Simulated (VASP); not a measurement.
# CoO (P-6m2) in VASP: further runs

CoO is run at these levels: PBE, PBEsol-based global hybrid with 25 % exact exchange; tasks: single point.

Program: VASP 6.6.1. These are calculated values, not measurements. Logs are shortened: lines on timing, memory, paths and dates and some standing lists are left out, and cuts for length are marked.

## (1) The cell of the first run

The structure is hexagonal, space group P-6m2 (No. 187). The conventional cell has a = 2.828 Å, b = 2.828 Å, c = 2.722 Å, α = 90.00°, β = 90.00°, γ = 120.00°. Co (site symmetry -6m2) has 6 O at 2.13 Å and 8 Co at 2.72 to 2.83 Å within 2.9 Å. O (site symmetry -6m2) has 6 Co at 2.13 Å and 8 O at 2.72 to 2.83 Å within 2.9 Å.

## (2) Single point, PBE

INCAR reads:

```
  PREC = Accurate
  ENCUT = 700
  EDIFF = 1E-6
  ISMEAR = -1
  SIGMA = 0.05
  LREAL = F
  LASPH = T
  NELM = 120
  ALGO = Normal
  ISIF = 2
  LWAVE = F
  LCHARG = T
  GGA = PE
  LELF = T
  LVHAR = T
  NBANDS = 18
  GGA_COMPAT = F
```

KPOINTS reads:

```
Automatic mesh
0
Gamma
  11 11 10
```

POSCAR reads:

```
CoO
1.0
    2.8284500000      0.0000000000      0.0000000000
   -1.4142300000      2.4495100000      0.0000000000
    0.0000000000      0.0000000000      2.7217200000
Co O
1 1
Direct
    0.0000000000      0.0000000000      0.5000000000
    0.6666700000      0.3333300000      0.0000000000
```

Potentials or basis: VASP PAW PBE potentials, release 64 (Co_sv, O).

Started as:

```sh
> cat potpaw_PBE.64/Co_sv/POTCAR potpaw_PBE.64/O/POTCAR > POTCAR
> mpirun -np 1 vasp_std > vasp.out
```

OUTCAR:

```text
PREC = Accurate
   ENCUT = 700
   EDIFF = 1E-6
   ISMEAR = -1
   LREAL = F
   LASPH = T
   NELM = 120
   ISIF = 2
   GGA = PE

 ion  position               nearest neighbor table
   1  0.000  0.000  0.500-   2 2.13   2 2.13   2 2.13   2 2.13   2 2.13   2 2.13
   2  0.667  0.333  0.000-   1 2.13   1 2.13   1 2.13   1 2.13   1 2.13   1 2.13

  LATTYP: Found a hexagonal cell.
 ALAT       =     2.8284500000
 C/A-ratio  =     0.9622655518

  Lattice vectors:

 A1 = (   2.8284500000,   0.0000000000,   0.0000000000)
 A2 = (  -1.4142300000,   2.4495100000,   0.0000000000)
 A3 = (   0.0000000000,   0.0000000000,   2.7217200000)

Analysis of symmetry for initial positions (statically):
=====================================================================
 Subroutine PRICEL returns:
 Original cell was already a primitive cell.

 Routine SETGRP: Setting up the symmetry group for a
 hexagonal supercell.

 Subroutine GETGRP returns: Found  4 space group operations
 (whereof  4 operations were pure point group operations)
 out of a pool of 24 trial point group operations.

The static configuration has the point symmetry C_2v.

Analysis of symmetry for dynamics (positions and initial velocities):
=====================================================================
 Subroutine PRICEL returns:
 Original cell was already a primitive cell.

 Routine SETGRP: Setting up the symmetry group for a
 hexagonal supercell.

 Subroutine GETGRP returns: Found  4 space group operations
 (whereof  4 operations were pure point group operations)
 out of a pool of 24 trial point group operations.

The dynamic configuration has the point symmetry C_2v.

 Subroutine INISYM returns: Found  4 space group operations
 (whereof  4 operations are pure point group operations),
 and found     1 'primitive' translations

----------------------------------------------------------------------------------------

                                     Primitive cell

  volume of cell :      18.8569

  direct lattice vectors                    reciprocal lattice vectors
     2.828450000  0.000000000  0.000000000     0.353550531  0.204123179  0.000000000
    -1.414230000  2.449510000  0.000000000     0.000000000  0.408244914  0.000000000
     0.000000000  0.000000000  2.721720000     0.000000000  0.000000000  0.367414723

  length of vectors
     2.828450000  2.828452887  2.721720000     0.408245331  0.408244914  0.367414723

  position of ions in fractional coordinates (direct lattice)
     0.000000000  0.000000000  0.500000000
     0.666670000  0.333330000  0.000000000

  ion indices of the primitive-cell ions
   primitive index   ion index
                 1           1
                 2           2

----------------------------------------------------------------------------------------

 KPOINTS: Automatic mesh

Automatic generation of k-mesh.
 Grid dimensions read from file:
 generate k-points for:   11   11   10

 Generating k-lattice:

  Cartesian coordinates                     Fractional coordinates (reciprocal lattice)
     0.032140957  0.018556653  0.000000000     0.090909091  0.000000000  0.000000000
     0.000000000  0.037113174  0.000000000     0.000000000  0.090909091  0.000000000
     0.000000000  0.000000000  0.036741472     0.000000000  0.000000000  0.100000000

  Length of vectors
     0.037113212  0.037113174  0.036741472

  Shift w.r.t. Gamma in fractional coordinates (k-lattice)
     0.000000000  0.000000000  0.000000000

 Subroutine IBZKPT returns following result:
 ===========================================

 Found    216 irreducible k-points:

 Following reciprocal coordinates:
            Coordinates               Weight
  0.000000  0.000000  0.000000      1.000000
  0.090909  0.000000  0.000000      4.000000
 -0.090909  0.090909  0.000000      2.000000
  0.181818  0.000000  0.000000      4.000000
 -0.181818  0.181818  0.000000      2.000000
  0.272727  0.000000  0.000000      4.000000
[... 16 lines left out ...]
  0.454545  0.090909  0.000000      4.000000
  0.454545  0.454545  0.000000      2.000000
 [... further k-points ...]
   k-points           NKPTS =    216   k-points in BZ     NKDIM =    216   number of bands    NBANDS=     18
   number of dos      NEDOS =    301   number of ions     NIONS =      2
   total plane-waves  NPLWV =  13824
   dimension x,y,z NGX =    24 NGY =   24 NGZ =   24
   dimension x,y,z NGXF=    48 NGYF=   48 NGZF=   48
   ions per type =               1   1
   NGX,Y,Z   is equivalent  to a cutoff of  14.11, 14.11, 14.66 a.u.
   NGXF,Y,Z  is equivalent  to a cutoff of  28.21, 28.21, 29.32 a.u.
 SYSTEM =  unknown system
   PREC   = accura    normal or accurate (medium, high low for compatibility)
   ISTART =      0    job   : 0-new  1-cont  2-samecut
   ICHARG =      2    charge: 1-file 2-atom 10-const
   ISPIN  =      1    spin polarized calculation?
   LNONCOLLINEAR =      F non collinear calculations
   LSORBIT =      F    spin-orbit coupling
   LASPH  =      T    aspherical Exc in radial PAW
   ENCUT  =  700.0 eV  51.45 Ry    7.17 a.u.   6.10  6.10  5.87*2*pi/ulx,y,z
   NELM   =    120;   NELMIN=  2; NELMDL= -5     # of ELM steps
   EDIFF  = 0.1E-05   stopping-criterion for ELM
   LREAL  =      F    real-space projection
[... 7 lines left out ...]
   TEBEG  =    0.0;   TEEND  =   0.0 temperature during run
   PSTRESS=    0.0 pullay stress
   NELECT =      23.0000    total number of electrons
   NUPDOWN=      -1.0000    fix difference up-down
   EMIN   =  10.00;   EMAX   =-10.00  energy-range for DOS
   EFERMI =   0.00;   METHOD = LEGACY
   ISMEAR =    -1;   SIGMA  =   0.05  broadening in eV -4-tet -1-fermi 0-gaus
   EFERMI_NEDOS =   21; number of points for ismear=-14 and -15
   IALGO  =     38    algorithm
   IMIX   =      4    mixing-type and parameters
     AMIX     =   0.40;   BMIX     =  1.00
     AMIX_MAG =   1.60;   BMIX_MAG =  1.00
  volume/ion in A,a.u.               =       9.43        63.63
  Fermi-wavevector in a.u.,A,eV,Ry     =   1.749150  3.305414 41.627375  3.059526
  Thomas-Fermi vector in A             =   2.820119
   LORBIT       =      0    0 simple, 1 ext, 2 COOP (PROOUT), +10 PAW based schemes
   GGA     = PE    functional components
   LHFCALC =     F    Hartree Fock is set to
   AEXX    =    0.0000 exact exchange contribution
   IVDW    =     0    specifies the selected vdW correction
   LEPSILON=     F    determine dielectric tensor
   LRPA    =     F    only Hartree local field effects (RPA)
 non-spin polarized calculation
  energy-cutoff  :      700.00
  volume of cell :       18.86
 maximum number of plane-waves:       814
   NGX = 13   NGY = 13   NGZ = 11

 number of electron      23.0000002 magnetization

 Free energy of the ion-electron system (eV)
  ---------------------------------------------------
  ext. energy  EPLUGINS =         0.00000000
  ---------------------------------------------------
  free energy    TOTEN  =       -12.43538575 eV

  energy without entropy =      -12.39477356  energy(sigma->0) =      -12.41507966

 E-fermi :   8.9557     XC(G=0): -12.8765

 val. band max:        8.9528515110   @ k =  -0.0909   0.3636   0.4000
 cond. band min:       8.9593917747   @ k =  -0.1818   0.4545   0.5000
 fundamental gap:      0.0065402636
 Fermi energy:         8.9557183411

 k-point     1 :       0.0000    0.0000    0.0000
  band No.  band energies     occupation
      1     -85.8560      2.00000
      2     -49.2287      2.00000
      3     -49.0856      2.00000
      4     -49.0856      2.00000
      5     -11.5582      2.00000
      6       4.6661      2.00000
[... 10 lines left out ...]
     17      25.6086      0.00000
     18      28.1796      0.00000

 k-point     2 :       0.0909    0.0000    0.0000
  band No.  band energies     occupation
      1     -85.8555      2.00000
      2     -49.2282      2.00000
      3     -49.0911      2.00000
      4     -49.0871      2.00000
      5     -11.4756      2.00000
      6       4.2731      2.00000
[... 10 lines left out ...]
     17      25.7600      0.00000
     18      28.0214      0.00000

 k-point     3 :      -0.0909    0.0909    0.0000
  band No.  band energies     occupation
      1     -85.8555      2.00000
      2     -49.2282      2.00000
      3     -49.0911      2.00000
      4     -49.0871      2.00000
      5     -11.4756      2.00000
      6       4.2731      2.00000
[... 10 lines left out ...]
     17      25.7600      0.00000
     18      28.0214      0.00000

 k-point     4 :       0.1818    0.0000    0.0000
  band No.  band energies     occupation
      1     -85.8541      2.00000
      2     -49.2265      2.00000
      3     -49.1052      2.00000
      4     -49.0907      2.00000
      5     -11.2465      2.00000
      6       3.3788      2.00000
[... 10 lines left out ...]
     17      26.1113      0.00000
     18      27.6709      0.00000

 k-point     5 :      -0.1818    0.1818    0.0000
  band No.  band energies     occupation
      1     -85.8541      2.00000
      2     -49.2265      2.00000
      3     -49.1052      2.00000
      4     -49.0907      2.00000
      5     -11.2465      2.00000
      6       3.3788      2.00000
[... 10 lines left out ...]
     17      26.1113      0.00000
     18      27.6709      0.00000

 k-point     6 :       0.2727    0.0000    0.0000
  band No.  band energies     occupation
      1     -85.8523      2.00000
      2     -49.2244      2.00000
      3     -49.1233      2.00000
      4     -49.0952      2.00000
      5     -10.9272      2.00000
      6       2.3962      2.00000
[... 307 lines left out ...]
 k-point    21 :      -0.0909    0.4545    0.0000
  band No.  band energies     occupation
      1     -85.8499      2.00000
      2     -49.2216      2.00000
      3     -49.1450      2.00000
      4     -49.1039      2.00000
      5     -10.4628      2.00000
      6       1.3877      2.00000
[... 10 lines left out ...]
     17      27.1679      0.00000
     18      27.3192      0.00000

 k-point    22 :      -0.4545    0.3636    0.0000
  band No.  band energies     occupation
      1     -85.8499      2.00000
      2     -49.2216      2.00000
      3     -49.1451      2.00000
      4     -49.1039      2.00000
      5     -10.4628      2.00000
      6       1.3877      2.00000
[... 10 lines left out ...]
     17      27.1679      0.00000
     18      27.3191      0.00000

 k-point    23 :       0.4545    0.0909    0.0000
  band No.  band energies     occupation
      1     -85.8494      2.00000
      2     -49.2210      2.00000
      3     -49.1497      2.00000
      4     -49.1054      2.00000
      5     -10.3606      2.00000
      6       1.1749      2.00000
[... 10 lines left out ...]
     17      27.2505      0.00000
     18      27.3534      0.00000

 k-point    24 :       0.4545    0.4545    0.0000
  band No.  band energies     occupation
      1     -85.8494      2.00000
      2     -49.2210      2.00000
      3     -49.1497      2.00000
      4     -49.1054      2.00000
      5     -10.3606      2.00000
      6       1.1749      2.00000
[... 10 lines left out ...]
     17      27.2506      0.00000
     18      27.3533      0.00000

 [... further k-points ...]

------------------------ aborting loop because EDIFF is reached ----------------------------------------

  FORCE on cell =-STRESS in cart. coord.  units (eV):
  Direction    XX          YY          ZZ          XY          YZ          ZX
  --------------------------------------------------------------------------------------
  -------------------------------------------------------------------------------------
  Total       -1.4758007     -1.4757710     -1.6923291      0.0000293      0.0000000      0.0000000
  in kB     -125.3912222   -125.3886927   -143.7885237      0.0024862      0.0000000      0.0000000
  external PRESSURE =    -131.5228129 kB  Pullay stress =       0.0000000 kB

 VOLUME and BASIS-vectors are now :
 -----------------------------------------------------------------------------
  energy-cutoff  :      700.00
  volume of cell :       18.86
      direct lattice vectors                 reciprocal lattice vectors
     2.828450000  0.000000000  0.000000000     0.353550531  0.204123179  0.000000000
    -1.414230000  2.449510000  0.000000000     0.000000000  0.408244914  0.000000000
     0.000000000  0.000000000  2.721720000     0.000000000  0.000000000  0.367414723

 POSITION                                       TOTAL-FORCE (eV/Angst)
 -----------------------------------------------------------------------------------
      0.00000      0.00000      1.36086        -0.000061      0.000035      0.000000
      1.41424      0.81650      0.00000         0.000061     -0.000035      0.000000
 -----------------------------------------------------------------------------------
    total drift:                               -0.000008     -0.000006      0.000000

  FREE ENERGIE OF THE ION-ELECTRON SYSTEM (eV)
  ---------------------------------------------------
  free  energy   TOTEN  =       -12.4353857530 eV

  energy  without entropy=      -12.3947735610  energy(sigma->0) =      -12.41507966
```

Run time: 77 s. Hardware: 1 thread of AMD EPYC 7R43 (Zen 3), shared host; peak memory 0.19 GiB.

Results:

```yaml
Free_energy: -12.4354 eV
Pressure: -13.2 GPa
Band_gap_on_the_k_mesh: zero (an odd number of electrons rules out a gap without spin polarisation)
```

Stress tensor (GPa, compression positive):
```
-12.54   0.00   0.00
  0.00 -12.54   0.00
  0.00   0.00 -14.38
```

Caveat: the cell stands under tension; an odd number of electrons without spin polarisation forces a metal; a magnetic or distorted state may lie lower; the run has no spin polarisation; semilocal functionals often make such compounds metallic where correlation or magnetic order opens a gap, which also shifts bond lengths.

## (3) Single point, PBEsol-based global hybrid with 25 % exact exchange, collinear spin, ferromagnetic start

This run uses another cell than the first one, of 8.99 Å³/atom.

POSCAR reads:

```
CoO
1.0
    2.7802895848      0.0000028376      0.0000000000
   -1.3901472498      2.4077999915      0.0000000000
    0.0000000000      0.0000000000      2.6853595008
Co O
1 1
Direct
    0.0000000000      0.0000000000      0.5000000000
    0.6666666667      0.3333333333      0.0000000000
```

INCAR.step1 reads:

```
SYSTEM = CoO
ALGO     = Normal         ! electronic algorithm
EDIFF    = 1E-5           ! SCF threshold, eV
ENCUT    = 520            ! plane-wave cutoff, eV
GGA      = PE             ! functional
ISIF     = 2              ! what is computed and relaxed
ISMEAR   = -1             ! smearing method
ISPIN    = 2              ! spin polarisation
LASPH    = .TRUE.         ! aspherical terms in the spheres
LCHARG   = .FALSE.        ! write CHGCAR
LMAXMIX  = 4              ! l up to which the mixer works
LORBIT   = 11             ! projections on sites
LREAL    = .FALSE.        ! projectors in reciprocal space
LWAVE    = .TRUE.         ! write WAVECAR
MAGMOM   = 2 0            ! initial moments
NBANDS   = 18             ! bands
NELM     = 150            ! most SCF steps
PREC     = Accurate       ! precision mode
SIGMA    = 0.05           ! smearing width, eV
```

INCAR.step2 reads:

```
SYSTEM = CoO
AEXX     = 0.25           ! exact-exchange fraction
ALGO     = Normal         ! electronic algorithm
EDIFF    = 1E-6           ! SCF threshold, eV
ENCUT    = 520            ! plane-wave cutoff, eV
GGA      = PS             ! functional
ISIF     = 2              ! what is computed and relaxed
ISMEAR   = -1             ! smearing method
ISPIN    = 2              ! spin polarisation
ISTART   = 1            
LASPH    = .TRUE.         ! aspherical terms in the spheres
LCHARG   = .FALSE.        ! write CHGCAR
LHFCALC  = .TRUE.         ! exact exchange
LMAXMIX  = 4              ! l up to which the mixer works
LORBIT   = 11             ! projections on sites
LREAL    = .FALSE.        ! projectors in reciprocal space
LWAVE    = .FALSE.        ! write WAVECAR
MAGMOM   = 2 0            ! initial moments
NBANDS   = 18             ! bands
NELM     = 150            ! most SCF steps
PREC     = Accurate       ! precision mode
PRECFOCK = Normal       
SIGMA    = 0.05           ! smearing width, eV
```

KPOINTS reads:

```
k-points
0
G
  6 6 5
  0 0 0
```

Potentials or basis: VASP PAW PBE potentials, release 64 (Co, O).

Started as:

```sh
> cat potpaw_PBE.64/Co/POTCAR potpaw_PBE.64/O/POTCAR > POTCAR
> cp INCAR.step1 INCAR
> mpirun -np 1 vasp_std > vasp.out
> cp INCAR.step2 INCAR
> mpirun -np 1 vasp_std > vasp.out
```

It took 90 min on 1 thread of Oxide Virtual Turin-like, shared host; peak memory 0.13 GiB.

The run converged. Its results:

- Free energy: -20.2228 eV
- Pressure: -0.1 GPa
- Band gap on the k mesh: zero (filled and empty bands overlap)
- Net moment: 3.00 μB per cell
- Site moments: Co +2.67; O +0.31 μB
- Valence electrons inside the program's atomic spheres: Co 7.88; O 5.04

Stress tensor (GPa, compression positive):
```
 0.07  0.00  0.00
 0.00  0.07  0.00
 0.00  0.00 -0.35
```

Levels at points of the mesh, in eV from the Fermi level:
Spin up:
```csv
k point,band 6,band 7,band 8,band 9,band 10,band 11,band 12,band 13
"(0.00, 0.00, 0.00)",-6.27,-5.11,-2.84,-2.84,2.02,16.06,17.98,17.98
"(0.50, 0.00, 0.00)",-6.26,-4.80,-4.67,-2.39,6.88,10.89,16.28,19.49
```
Spin down:
| k point | band 2 | band 3 | band 4 | band 5 | band 6 | band 7 | band 8 | band 9 | band 10 | band 11 |
| --- | --- | --- | --- | --- | --- | --- | --- | --- | --- | --- |
| (0.00, 0.00, 0.00) | -5.40 | -5.05 | -5.05 | -4.20 | 1.84 | 1.84 | 2.54 | 3.10 | 3.10 | 16.40 |
| (0.50, 0.00, 0.00) | -9.62 | -4.86 | -4.57 | -4.52 | -0.89 | 1.30 | 2.82 | 4.38 | 7.34 | 11.89 |

Caveat: the k points lie up to 0.47 Å⁻¹ apart, too coarse for converged energies and pressures of a metal; the PAW data sets were made with another functional, which shifts forces and pressure a little; a cell with one magnetic atom can't hold antiferromagnetic order, which such compounds often take.

The gap in the log of VASP goes by the Fermi energy; the results here count the filled bands.